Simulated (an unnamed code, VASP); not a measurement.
AlSn3 in VASP and in the unnamed code

```
Al Sn
1.0
     6.00610    0.00000    0.00000
    -3.00305    5.20143    0.00000
    -3.00305    1.73381    5.32549
Al Sn
2 6
Direct
  0.00000 0.00000 0.00000
  0.50000 0.50000 0.50000
  0.88000 0.75000 0.75000
  0.25000 0.38000 0.75000
  0.62000 0.12000 0.75000
  0.12000 0.25000 0.25000
  0.75000 0.62000 0.25000
  0.38000 0.88000 0.25000
```

Alike in both runs: task single point; functional PBE0; k mesh 2 × 2 × 2; no spin polarisation.

|  | VASP | unnamed code |
| --- | --- | --- |
| version | VASP 6.6.1 | unnamed code |
| potentials or method | VASP PAW PBE potentials, release 64 (Al, Sn_d), cutoff 400 eV | PAW plane waves |
| occupations | fermi-dirac, width 0.1 eV | fermi-dirac |
| valence electrons in the cell | 90 | 90 |

|  | VASP | unnamed code | unnamed code less VASP |
| --- | --- | --- | --- |
| rms of the force components (eV/Å) | 1.821 | 1.825 | +0.0044 |

Atom by atom the forces differ by 0.004 eV/Å (rms over components). The unnamed code's warnings: filled band counts differ across k points, stress exchange threshold loose, stress scf threshold loose.

The k mesh is coarse, so the values compare programs but aren't converged.
